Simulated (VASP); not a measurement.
# Mn: single point with r2SCAN

The system is Mn.

```
CELL_PARAMETERS angstrom
-4.70252 4.70252 4.70252
4.70252 -4.70252 4.70252
4.70252 4.70252 -4.70252
ATOMIC_POSITIONS crystal
Mn 0.00000 0.00000 0.00000
Mn 0.34891 0.34891 0.34891
Mn 0.00000 0.00000 0.65109
Mn 0.00000 0.65109 0.00000
Mn 0.65109 0.00000 0.00000
Mn 0.19335 0.80739 0.80739
Mn 0.00000 0.38596 0.19261
Mn 0.00000 0.19261 0.38596
Mn 0.80665 0.61404 0.61404
Mn 0.80739 0.19335 0.80739
Mn 0.38596 0.00000 0.19261
Mn 0.61404 0.80665 0.61404
Mn 0.19261 0.00000 0.38596
Mn 0.80739 0.80739 0.19335
Mn 0.61404 0.61404 0.80665
Mn 0.38596 0.19261 0.00000
Mn 0.19261 0.38596 0.00000
Mn 0.71659 0.31625 0.31625
Mn 0.00000 0.40035 0.68375
Mn 0.00000 0.68375 0.40035
Mn 0.28341 0.59965 0.59965
Mn 0.31625 0.71659 0.31625
Mn 0.40035 0.00000 0.68375
Mn 0.59965 0.28341 0.59965
Mn 0.68375 0.00000 0.40035
Mn 0.31625 0.31625 0.71659
Mn 0.59965 0.59965 0.28341
Mn 0.40035 0.68375 0.00000
Mn 0.68375 0.40035 0.00000
```

```yaml
Program: VASP 6.6.1
Task: single point
Functional: r2SCAN
Potentials_or_basis: VASP PAW PBE potentials, release 64 (Mn_pv)
Cutoff: 520 eV
k_mesh: 4 × 4 × 4
Occupations: gaussian, width 0.05 eV
Spin: collinear spin, ferrimagnetic start
```

| Property | Result |
| --- | --- |
| Pressure | 0.3 GPa |
| Largest force | 0.037 eV/Å |
| Net moment | 18.78 μB per cell |
| Site moments | Mn +4.06, +3.88, -3.57, +3.49 (each value once) μB |
| Valence electrons inside the program's atomic spheres | Mn 11.37, 11.45, 11.65, 11.61 (each value once) |

Forces in eV/Å, atoms in the order of the input:
```
Mn   0.000  0.000  0.000
Mn   0.016  0.016  0.016
Mn  -0.016 -0.016  0.016
Mn  -0.016  0.016 -0.016
Mn   0.016 -0.016 -0.016
Mn   0.019 -0.022 -0.022
Mn  -0.019  0.022 -0.022
Mn  -0.019 -0.022  0.022
Mn   0.019  0.022  0.022
Mn  -0.022  0.019 -0.022
Mn   0.022 -0.019 -0.022
Mn   0.022  0.019  0.022
Mn  -0.022 -0.019  0.022
Mn  -0.022 -0.022  0.019
Mn   0.022  0.022  0.019
Mn   0.022 -0.022 -0.019
Mn  -0.022  0.022 -0.019
Mn  -0.002 -0.002 -0.002
Mn   0.002  0.002 -0.002
Mn   0.002 -0.002  0.002
Mn  -0.002  0.002  0.002
Mn  -0.002 -0.002 -0.002
Mn   0.002  0.002 -0.002
Mn   0.002 -0.002  0.002
Mn  -0.002  0.002  0.002
Mn  -0.002 -0.002 -0.002
Mn   0.002  0.002 -0.002
Mn   0.002 -0.002  0.002
Mn  -0.002  0.002  0.002
```

Levels at points of the mesh, in eV from the Fermi level:
Spin up:
```
           k point  band 195  band 196  band 197  band 198  band 199  band 200  band 201  band 202
(0.00, 0.00, 0.00)     -0.58      0.18      0.18      0.18      0.20      0.21      0.21      0.36
(0.50, 0.00, 0.00)     -0.69     -0.65     -0.35     -0.02     -0.01      0.10      0.16      0.30
(0.50, 0.50, 0.50)     -0.65     -0.58     -0.58     -0.58     -0.11      0.15      0.15      0.15
```
Spin down:
```
           k point  band 176  band 177  band 178  band 179  band 180  band 181  band 182  band 183
(0.00, 0.00, 0.00)     -0.14     -0.14     -0.14     -0.05     -0.05     -0.05      0.22      0.36
(0.50, 0.00, 0.00)     -0.44     -0.23     -0.17     -0.01      0.04      0.05      0.19      0.24
(0.50, 0.50, 0.50)     -0.61     -0.60     -0.60     -0.60      0.11      0.11      0.11      0.30
```

Wall time 38 min on 1 × NVIDIA H100 80GB with 1 thread of AMD EPYC 7R13 Processor (Zen 3) (shared host), peak memory 2.2 GiB.

Caveat: the PAW data sets were made with another functional, which shifts forces and pressure a little.
